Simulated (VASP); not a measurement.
# Al16N17 (a cell with a defect) in VASP: a series of runs

Al16N17 (a cell with a defect) is run at these levels: PBE; tasks: single point.

All numbers are computed with VASP 6.6.1; they aren't measurements. Logs are shortened: lines on timing, memory, paths and dates and some standing lists are left out, and cuts for length are marked.

**1. The cell of the first run**

The cell holds a defect, 33 atoms: a = 6.260 Å, b = 6.260 Å, c = 10.035 Å, α = 90.00°, β = 90.00°, γ = 120.00°.

**2. Single point, PBE**

Input file INCAR:

```
SYSTEM = Al16N17
  PREC = Accurate
  ENCUT = 520
  EDIFF = 1E-6
  ISMEAR = -1
  SIGMA = 0.01
  LREAL = Auto
  LASPH = .TRUE.
  NELM = 120
  ALGO = Normal
  ISIF = 2
  LWAVE = .FALSE.
  LCHARG = .TRUE.
  GGA = PE
  LELF = .TRUE.
  LVHAR = .TRUE.
  NBANDS = 88
  NELECT = 134.0
  GGA_COMPAT = .FALSE.
```

Input file KPOINTS:

```
Automatic mesh
0
Gamma
  1 1 1
  0.25 0.25 0.25
```

Input file POSCAR:

```
Al16N17
1.0
    6.2595139100      0.0000000600      0.0000000000
   -3.1297570100      5.4208980300      0.0000000000
    0.0000000000      0.0000000000     10.0348065900
Al N
16 17
Direct
    0.3384652192      0.1735830437      0.2465295148
    0.1681562484      0.3442335531      0.4951395879
    0.3343274903      0.1774449500      0.7529247258
    0.1715385923      0.3446910418      1.0002242604
    0.3402819933      0.6790184872      0.2442249363
    0.1646422846      0.8405424645      0.4984007370
    0.3401262139      0.6800699735      0.7470527641
    0.1713864139      0.8432206185      0.9889954441
    0.8340678453      0.1721092972      0.2466497962
    0.6484993235      0.3009960623      0.5136042189
    0.8412986493      0.1765650164      0.7516490659
    0.6715707432      0.3440392993      0.9900739901
    0.8384409353      0.6773403464      0.2227589520
    0.6727770913      0.8400545324      0.4970192455
    0.8384712962      0.6754993231      0.7253980368
    0.6707404079      0.8433453156      0.9890429787
    0.3394320142      0.1803147697      0.4368939212
    0.1716945220      0.3408073680      0.1890104192
    0.3337627865      0.1806161958      0.9395681835
    0.1732170999      0.3445196680      0.6858316539
    0.3361137774      0.6801620247      0.4349687222
    0.1801749916      0.8444469835      0.1764755488
    0.3348014094      0.6736446544      0.9350579820
    0.1880025468      0.8543613924      0.6943555850
    0.8319671945      0.1780487190      0.4364131945
    0.6708123331      0.3376578843      0.1805766742
    0.8423300633      0.1805660140      0.9384270554
    0.6613570726      0.3226323297      0.7031759842
    0.8251636089      0.6256585038      0.5234522412
    0.6680800873      0.8448041145      0.1756518159
    0.8365928887      0.6784078818      0.9309899415
    0.6700426620      0.8515611130      0.6905159494
   -0.1280491375     -0.2342630290      0.3934345884
```

Potentials or basis: VASP PAW PBE potentials, release 64 (Al, N).

Launch:

```sh
$ cat potpaw_PBE.64/Al/POTCAR potpaw_PBE.64/N/POTCAR > POTCAR
$ mpirun -np 1 vasp_std > vasp.out
```

OUTCAR:

```text
SYSTEM = Al16N17
   PREC = Accurate
   ENCUT = 520
   EDIFF = 1E-6
   ISMEAR = -1
   LREAL = Auto
   LASPH = .TRUE.
   NELM = 120
   ISIF = 2
   GGA = PE
   NELECT = 134.0

 ion  position               nearest neighbor table
   1  0.338  0.174  0.247-  18 1.90  17 1.91  22 1.92  26 1.92   4 3.08   5 3.10   2 3.10   6 3.11
                             9 3.11  13 3.13  12 3.14   8 3.14  13 3.15   9 3.15   5 3.16  10 3.17
   2  0.168  0.344  0.495-  17 1.91  20 1.91  25 1.92  21 1.92   9 3.08   5 3.10   1 3.10   7 3.12
                             6 3.12  11 3.13  14 3.13  14 3.13  10 3.13   6 3.14   3 3.15  10 3.16
   3  0.334  0.177  0.753-  28 1.85  24 1.85  19 1.87  20 1.90  10 2.95   8 2.98  12 3.00   4 3.06
                            11 3.08   7 3.13   7 3.13  15 3.14   6 3.14  15 3.15   2 3.15  11 3.18
   4  0.172  0.345  0.000-  19 1.87  27 1.89  18 1.89  23 1.90   5 3.05   3 3.06  11 3.07   9 3.08
                             1 3.08   8 3.12   7 3.12  16 3.13  12 3.13  12 3.13  16 3.14   8 3.14
   5  0.340  0.679  0.244-  22 1.89  30 1.91  21 1.91  18 1.92   4 3.05   9 3.09   1 3.10   2 3.10
                            14 3.11  16 3.13  13 3.13   8 3.13   6 3.14  13 3.14   1 3.16   9 3.17
   6  0.165  0.841  0.498-  29 1.88  21 1.91  17 1.94  33 1.96  24 1.97  15 2.88  10 2.96  14 3.08
                             7 3.09   1 3.11   2 3.12   5 3.14   3 3.14   2 3.14  14 3.18  13 3.28
   7  0.340  0.680  0.747-  24 1.85  32 1.88  23 1.89  20 1.92  16 3.02   8 3.02   6 3.09  14 3.09
                             2 3.12  11 3.12   4 3.12   3 3.13   3 3.13  15 3.13  11 3.14  15 3.14
   8  0.171  0.843  0.989-  22 1.88  23 1.88  19 1.90  31 1.91  13 2.96   3 2.98   7 3.02   4 3.12
                            16 3.13  12 3.13  12 3.13   5 3.13  16 3.13   4 3.14   1 3.14  15 3.20
   9  0.834  0.172  0.247-  26 1.90  25 1.90  30 1.91  18 1.92   4 3.08   2 3.08   5 3.09  14 3.09
                             1 3.11  13 3.12  16 3.14  12 3.15   1 3.15  13 3.16   5 3.17  10 3.18
  10  0.648  0.301  0.514-  29 1.77  25 1.84  17 1.86  28 1.91  15 2.94  11 2.95   3 2.95   6 2.96
                            14 2.97   2 3.13   2 3.16   1 3.17   9 3.18  14 3.31   6 3.31
  11  0.841  0.177  0.752-  28 1.84  32 1.87  27 1.87  20 1.92  10 2.95  16 2.99  12 3.01   4 3.07
                             3 3.08   7 3.12   2 3.13   7 3.14  15 3.14  14 3.14  15 3.14   3 3.18
  12  0.672  0.344  0.990-  27 1.88  19 1.90  31 1.91  26 1.91  13 2.95   3 3.00  11 3.01   8 3.13
                            16 3.13   4 3.13  16 3.13   8 3.13   4 3.13   1 3.14   9 3.15  15 3.21
  13  0.838  0.677  0.223-  33 1.78  26 1.89  30 1.89  22 1.91  12 2.95   8 2.96  16 2.96   9 3.12
                             1 3.13   5 3.13   5 3.14   1 3.15   9 3.16  14 3.28   6 3.28
  14  0.673  0.840  0.497-  33 1.85  21 1.93  25 1.93  32 1.94  29 2.02  15 2.91  10 2.97   6 3.08
                             7 3.09   9 3.09   5 3.11   2 3.13   2 3.13  11 3.14   6 3.18  13 3.28
  15  0.838  0.675  0.725-  32 1.90  24 1.92  28 1.93  29 2.05  31 2.06   6 2.88  14 2.91  10 2.94
                             7 3.13   3 3.14  11 3.14   7 3.14  11 3.14   3 3.15   8 3.20  12 3.21
  16  0.671  0.843  0.989-  30 1.87  31 1.89  27 1.90  23 1.90  13 2.96  11 2.99   7 3.02   4 3.13
                             5 3.13   8 3.13  12 3.13  12 3.13   8 3.13   4 3.14   9 3.14  15 3.21
  17  0.339  0.180  0.437-  10 1.86   2 1.91   1 1.91   6 1.94
  18  0.172  0.341  0.189-   4 1.89   1 1.90   5 1.92   9 1.92
  19  0.334  0.181  0.940-   4 1.87   3 1.87   8 1.90  12 1.90
  20  0.173  0.345  0.686-   3 1.90   2 1.91  11 1.92   7 1.92
  21  0.336  0.680  0.435-   6 1.91   5 1.91   2 1.92  14 1.93
  22  0.180  0.844  0.176-   8 1.88   5 1.89  13 1.91   1 1.92
[... 216 lines left out ...]
   GGA     = PE    functional components
   LHFCALC =     F    Hartree Fock is set to
   AEXX    =    0.0000 exact exchange contribution
   IVDW    =     0    specifies the selected vdW correction
   LEPSILON=     F    determine dielectric tensor
   LRPA    =     F    only Hartree local field effects (RPA)
 non-spin polarized calculation
  energy-cutoff  :      520.00
  volume of cell :      340.50
 maximum number of plane-waves:      9148
 NGX is ok and might be reduce to    48

 number of electron     134.0000000 magnetization

 Free energy of the ion-electron system (eV)
  ---------------------------------------------------
  ext. energy  EPLUGINS =         0.00000000
  ---------------------------------------------------
  free energy    TOTEN  =      -236.45978949 eV

  energy without entropy =     -236.45978949  energy(sigma->0) =     -236.45978949

 E-fermi :   7.8674     XC(G=0): -10.9902

 val. band max:        7.5971261182   @ k =  -0.2500   0.5000   0.2500
 cond. band min:      11.4852343186   @ k =   0.5000  -0.2500   0.2500
 fundamental gap:      3.8881082004
 Fermi energy:         7.8674219821

 k-point     1 :       0.2500    0.2500    0.2500
  band No.  band energies     occupation
      1     -10.6123      2.00000
      2      -8.4373      2.00000
      3      -8.0314      2.00000
      4      -7.8928      2.00000
      5      -7.6977      2.00000
      6      -7.5237      2.00000
[... 481 lines left out ...]
     78      13.1089      0.00000
     79      13.2575      0.00000
 [bands above 79 left out]

------------------------ aborting loop because EDIFF is reached ----------------------------------------

  FORCE on cell =-STRESS in cart. coord.  units (eV):
  Direction    XX          YY          ZZ          XY          YZ          ZX
  --------------------------------------------------------------------------------------
  -------------------------------------------------------------------------------------
  Total       15.4663974     20.5091180     29.5454443     -2.1334640     -0.1227241     -0.2981068
  in kB       72.7744430     96.5020881    139.0209501    -10.0386438     -0.5774568     -1.4026897
  external PRESSURE =     102.7658271 kB  Pullay stress =       0.0000000 kB

 VOLUME and BASIS-vectors are now :
 -----------------------------------------------------------------------------
  energy-cutoff  :      520.00
  volume of cell :      340.50
      direct lattice vectors                 reciprocal lattice vectors
     6.259513910  0.000000060  0.000000000     0.159756813  0.092235641  0.000000000
    -3.129757010  5.420898030  0.000000000    -0.000000002  0.184471279  0.000000000
     0.000000000  0.000000000 10.034806590     0.000000000  0.000000000  0.099653141

 POSITION                                       TOTAL-FORCE (eV/Angst)
 -----------------------------------------------------------------------------------
      1.57535      0.94098      2.47388         0.086566     -0.126766      0.009702
     -0.02479      1.86605      4.96863        -0.049110      0.045505     -0.003316
      1.53737      0.96191      7.55545         0.084498     -0.029799     -0.000350
     -0.00505      1.86853      0.00225        -0.123143      0.062635      0.000855
      0.00484      3.68089      2.45075         0.056580     -0.057256     -0.003978
     -1.60011      4.55649      5.00136        -0.082945      0.140532     -0.003325
[... 25 lines left out ...]
      1.52896      4.61623      6.92919        -0.226749      0.130114      0.137687
      3.06142      4.15098      3.94804         0.271557      0.049998     -0.049618
 -----------------------------------------------------------------------------------
    total drift:                               -0.004836      0.035302     -0.007257

  FREE ENERGIE OF THE ION-ELECTRON SYSTEM (eV)
  ---------------------------------------------------
  free  energy   TOTEN  =      -236.4597894881 eV

  energy  without entropy=     -236.4597894881  energy(sigma->0) =     -236.45978949
```

OSZICAR:

```text
N       E                     dE             d eps       ncg     rms          rms(c)
DAV:   1     0.601404029029E+03    0.60140E+03   -0.63643E+04  1056   0.139E+03
DAV:   2    -0.218589038453E+03   -0.81999E+03   -0.79669E+03  1368   0.280E+02
DAV:   3    -0.274328610996E+03   -0.55740E+02   -0.55435E+02  1256   0.790E+01
DAV:   4    -0.275145559780E+03   -0.81695E+00   -0.81438E+00  1304   0.103E+01
DAV:   5    -0.275161073774E+03   -0.15514E-01   -0.15502E-01  1280   0.141E+00    0.349E+01
DAV:   6    -0.236726830857E+03    0.38434E+02   -0.15910E+02  1248   0.352E+01    0.125E+01
DAV:   7    -0.236595187206E+03    0.13164E+00   -0.47045E+00  1320   0.716E+00    0.823E+00
DAV:   8    -0.236467813112E+03    0.12737E+00   -0.65917E-01  1288   0.335E+00    0.145E+00
DAV:   9    -0.236455226383E+03    0.12587E-01   -0.14017E-01  1296   0.133E+00    0.626E-01
DAV:  10    -0.236459054057E+03   -0.38277E-02   -0.28714E-02  1256   0.556E-01    0.293E-01
DAV:  11    -0.236459448807E+03   -0.39475E-03   -0.48851E-03  1424   0.295E-01    0.138E-01
DAV:  12    -0.236459764098E+03   -0.31529E-03   -0.12120E-03  1208   0.138E-01    0.344E-02
DAV:  13    -0.236459785828E+03   -0.21730E-04   -0.27671E-04  1264   0.589E-02    0.212E-02
DAV:  14    -0.236459786904E+03   -0.10755E-05   -0.43103E-05  1336   0.288E-02    0.102E-02
DAV:  15    -0.236459789473E+03   -0.25699E-05   -0.10888E-05  1232   0.128E-02    0.427E-03
DAV:  16    -0.236459789488E+03   -0.14591E-07   -0.12874E-06   912   0.546E-03
   1 F= -.23645979E+03 E0= -.23645979E+03  d E =-.226084E-12
```

stdout:

```text
POSCAR found type information on POSCAR AlN
 POSCAR found :  2 types and      33 ions
 scaLAPACK will be used
 LDA part: xc-table for (Slater+PW92), standard interpolation
 POSCAR, INCAR and KPOINTS ok, starting setup
 FFT: planning ... GRIDC
 FFT: planning ... GRID_SOFT
 FFT: planning ... GRID
 WAVECAR not read
 entering main loop
 the old and the new charge density differ
 old charge density:   133.00000 new  134.00000
    0.349E+01
```

Run time: 6.6 min. Hardware: 1 thread of Intel Xeon (Emerald Rapids), shared host; peak memory 0.47 GiB.

Results:

* Free energy: -236.4598 eV
* Largest force: 0.351 eV/Å

Forces on the atoms (eV/Å):
```
Al   0.087 -0.127  0.010
Al  -0.049  0.046 -0.003
Al   0.084 -0.030  0.000
Al  -0.123  0.063  0.001
Al   0.057 -0.057 -0.004
Al  -0.083  0.141 -0.003
Al   0.182 -0.077 -0.003
Al  -0.113  0.067  0.030
Al   0.109 -0.026  0.007
Al  -0.042  0.051  0.055
Al   0.124 -0.113 -0.009
Al  -0.127  0.065 -0.003
Al   0.183 -0.042  0.010
Al  -0.055  0.016  0.009
Al   0.104 -0.076 -0.013
Al  -0.125  0.084 -0.006
N    0.130 -0.103  0.044
N   -0.158  0.112  0.006
N    0.162 -0.087  0.000
N   -0.178  0.091  0.028
N    0.204 -0.074 -0.020
N   -0.150  0.067 -0.050
N    0.196 -0.090 -0.013
N   -0.242  0.058 -0.150
N    0.132 -0.060 -0.023
N   -0.174  0.125  0.033
N    0.181 -0.141  0.031
N   -0.077  0.145 -0.016
N   -0.305 -0.174 -0.019
N   -0.190  0.084  0.007
N    0.212 -0.117 -0.023
N   -0.227  0.130  0.138
N    0.272  0.050 -0.050
```

Caveat: the k points lie up to 0.58 Å⁻¹ apart; the cell carries a net charge on a neutralising background, which shifts energy and pressure; the cell is charged against a uniform background, so pressure and absolute levels hang on convention.

**3. Single point, PBE**

Input file INCAR:

```
PREC = Accurate ; ENCUT = 520
EDIFF = 1E-6 ; ISMEAR = -1
SIGMA = 0.01 ; LREAL = Auto
LASPH = True ; NELM = 120
ALGO = Normal ; ISIF = 2
LWAVE = False ; LCHARG = False
GGA = PE ; NELECT = 134.0
NBANDS = 88 ; GGA_COMPAT = False
```

KPOINTS is that of step 2.

Input file POSCAR:

```
Al16N17
1.0
    6.2595139100      0.0000000600      0.0000000000
   -3.1297570100      5.4208980300      0.0000000000
    0.0000000000      0.0000000000     10.0348065900
Al N
16 17
Direct
    0.3429077959      0.1683121458      0.2567685761
    0.1737898531      0.3387080848      0.5108540911
    0.3332640035      0.1733980191      0.7595253513
    0.1631044618      0.3412781388      1.0065624992
    0.3385694760      0.6658204895      0.2642674750
    0.1725604201      0.8405369303      0.5049485463
    0.3247434543      0.6730689196      0.7493093098
    0.1511989245      0.8399047475      1.0132134495
    0.8468204471      0.1765489673      0.2643641386
    0.6696812081      0.3383118350      0.5058181196
    0.8346488710      0.1823963381      0.7483469594
    0.6656926120      0.3467240944      1.0095854772
    0.8424210091      0.6691442874      0.2506055276
    0.6736871763      0.8394885745      0.4737487422
    0.8333083287      0.6751447693      0.7377345974
    0.6563157400      0.8473867125      0.9543420607
    0.3367883972      0.1742744421      0.4456249316
    0.1764590590      0.3360046581      0.1975658407
    0.3292760810      0.1749280239      0.9484997956
    0.1701705327      0.3381460008      0.6981153984
    0.3263060175      0.6654465663      0.4556802325
    0.1890607244      0.8355713322      0.2027193032
    0.3164852194      0.6730032480      0.9400227015
    0.1709449425      0.8467862639      0.6920010802
    0.8472788605      0.1878352892      0.4558423682
    0.6756848533      0.3250158829      0.1999513376
    0.8327108240      0.1876937999      0.9381184296
    0.6600648317      0.3365366680      0.6924925695
    0.8437117556      0.6662477194      0.4512876217
    0.6735340828      0.8422030694      0.2624783025
    0.8455649133      0.6535514835      0.9214322087
    0.6647946604      0.8430675019      0.6998007323
   -0.2163050704     -0.2468736692      0.0787428231
```

Potentials or basis: VASP PAW PBE potentials, release 64 (Al, N).

Launch:

```sh
$ cat potpaw_PBE.64/Al/POTCAR potpaw_PBE.64/N/POTCAR > POTCAR
$ mpirun -np 1 vasp_std > vasp.out
```

Run time: 5.9 min. Hardware: 1 thread of Intel Xeon (Emerald Rapids), shared host; peak memory 0.47 GiB.

The run converged. Its results:

- Free energy: -235.0161 eV
- Largest force: 0.321 eV/Å

Forces on the atoms (eV/Å):
```
Al   0.129 -0.074  0.000
Al  -0.089  0.065  0.021
Al   0.105 -0.066  0.001
Al  -0.110  0.039  0.013
Al   0.140 -0.035  0.048
Al  -0.151  0.047  0.004
Al   0.151 -0.065  0.008
Al  -0.090  0.108  0.005
Al   0.094 -0.116  0.036
Al  -0.139  0.112 -0.015
Al   0.121 -0.092  0.009
Al  -0.141  0.058  0.001
Al   0.104 -0.042  0.009
Al  -0.142  0.093  0.055
Al   0.114 -0.087  0.011
Al  -0.100  0.082  0.007
N    0.166 -0.082  0.025
N   -0.173  0.106 -0.109
N    0.158 -0.086  0.008
N   -0.151  0.090 -0.049
N    0.200 -0.096 -0.088
N   -0.174  0.062  0.041
N    0.188 -0.020 -0.067
N   -0.192  0.110  0.024
N    0.133 -0.181 -0.082
N   -0.160  0.116  0.018
N    0.138 -0.157 -0.094
N   -0.129  0.162  0.027
N    0.262 -0.130  0.132
N   -0.109  0.059  0.069
N    0.028 -0.076 -0.082
N   -0.241  0.120 -0.092
N    0.060 -0.024  0.106
```

Levels at points of the mesh, in eV from the Fermi level:
| k point | band 63 | band 64 | band 65 | band 66 | band 67 | band 68 | band 69 | band 70 | band 71 | band 72 |
| --- | --- | --- | --- | --- | --- | --- | --- | --- | --- | --- |
| (0.25, 0.25, 0.25) | -1.73 | -1.50 | -0.97 | -0.56 | -0.32 | 3.33 | 4.26 | 4.43 | 4.80 | 4.97 |

Caveat: the k points lie up to 0.58 Å⁻¹ apart; the cell carries a net charge on a neutralising background, which shifts energy and pressure; the cell is charged against a uniform background, so pressure and absolute levels hang on convention.

**4. Single point, PBE**

Input file INCAR:

```
SYSTEM = Al16N17
  PREC = Accurate
  ENCUT = 520
  EDIFF = 1E-6
  ISMEAR = -1
  SIGMA = 0.01
  LREAL = Auto
  LASPH = .TRUE.
  NELM = 120
  ALGO = Normal
  ISIF = 2
  LWAVE = .FALSE.
  LCHARG = .TRUE.
  GGA = PE
  LELF = .TRUE.
  LVHAR = .TRUE.
  NELECT = 134.0
  NBANDS = 88
  GGA_COMPAT = .FALSE.
```

KPOINTS is that of step 3.

Input file POSCAR:

```
Al16N17
1.0
    6.2595139100      0.0000000600      0.0000000000
   -3.1297570100      5.4208980300      0.0000000000
    0.0000000000      0.0000000000     10.0348065900
Al N
16 17
Direct
    0.3399822080      0.1755288831      0.2542274095
    0.1718196683      0.3434556896      0.5080817605
    0.3396019250      0.1756190693      0.7521483734
    0.1717781716      0.3431652812      1.0033057098
    0.3338705140      0.6729761008      0.2604430979
    0.1711182103      0.8446144879      0.4968092880
    0.3387089974      0.6805840330      0.7550679610
    0.1639274658      0.8398806404      1.0051026660
    0.8424323926      0.1814174295      0.2603509157
    0.6706235216      0.3440414288      0.4968153723
    0.8347546458      0.1767334691      0.7550781428
    0.6752514053      0.3512685099      1.0050319671
    0.8368411992      0.6785934407      0.2318546484
    0.6714346319      0.8438703017      0.4985782649
    0.8401208330      0.6751041418      0.7306604881
    0.6478076182      0.8673066287      1.0225559130
    0.3347398561      0.1803650957      0.4422454155
    0.1736987718      0.3417054728      0.1942479299
    0.3383629827      0.1767040351      0.9426146324
    0.1722560375      0.3430701341      0.6970800533
    0.3333327180      0.6728586090      0.4473446418
    0.1854299697      0.8455740638      0.1992360962
    0.3401626134      0.6801110958      0.9451631299
    0.1811943288      0.8478707921      0.6836453936
    0.8423857861      0.1819123059      0.4472586329
    0.6700310590      0.3301020116      0.1991320087
    0.8348153004      0.1748525063      0.9451113639
    0.6671274159      0.3339187759      0.6836228101
    0.8364926903      0.6785292256      0.4384484658
    0.6624696769      0.8526394764      0.2116056492
    0.8833917970      0.6312025551      0.9018063711
    0.6717470467      0.8440229802      0.6899863101
   -0.1899641114     -0.2938989970      0.0290157281
```

Launch:

```sh
$ cat potpaw_PBE.64/Al/POTCAR potpaw_PBE.64/N/POTCAR > POTCAR
$ mpirun -np 1 vasp_std > vasp.out
```

It took 5.5 min on 1 thread of Intel Xeon (Emerald Rapids), shared host; peak memory 0.47 GiB.

Results (log left out):

```
Free energy   : -236.4831 eV
Largest force : 0.367 eV/Å
```

Forces in eV/Å, atoms in the order of the input:
```
Al   0.126 -0.069  0.004
Al  -0.111  0.064  0.015
Al   0.098 -0.066 -0.006
Al  -0.092  0.055  0.011
Al   0.143 -0.032  0.013
Al  -0.127  0.066 -0.015
Al   0.131 -0.066 -0.005
Al  -0.137  0.070  0.003
Al   0.093 -0.116  0.017
Al  -0.128  0.074 -0.017
Al   0.119 -0.072 -0.008
Al  -0.123  0.073  0.011
Al   0.139 -0.077  0.003
Al  -0.122  0.071  0.027
Al   0.092 -0.049  0.023
Al  -0.061  0.030 -0.098
N    0.163 -0.085  0.020
N   -0.156  0.086 -0.045
N    0.131 -0.075  0.040
N   -0.173  0.100 -0.019
N    0.204 -0.088 -0.046
N   -0.170  0.086  0.022
N    0.151 -0.036 -0.033
N   -0.167  0.059  0.037
N    0.181 -0.132 -0.042
N   -0.174  0.094  0.025
N    0.111 -0.105 -0.027
N   -0.117  0.127  0.037
N    0.206 -0.109  0.033
N   -0.227  0.145  0.036
N    0.022 -0.002 -0.218
N   -0.205  0.093 -0.096
N    0.179 -0.116  0.299
```

Levels at points of the mesh, in eV from the Fermi level:
```csv
k point,band 63,band 64,band 65,band 66,band 67,band 68,band 69,band 70,band 71,band 72
"(0.25, 0.25, 0.25)",-2.39,-2.15,-2.00,-0.52,-0.42,3.66,4.02,4.22,4.42,4.47
```

Caveat: the k points lie up to 0.58 Å⁻¹ apart; the cell carries a net charge on a neutralising background, which shifts energy and pressure; the cell is charged against a uniform background, so pressure and absolute levels hang on convention.
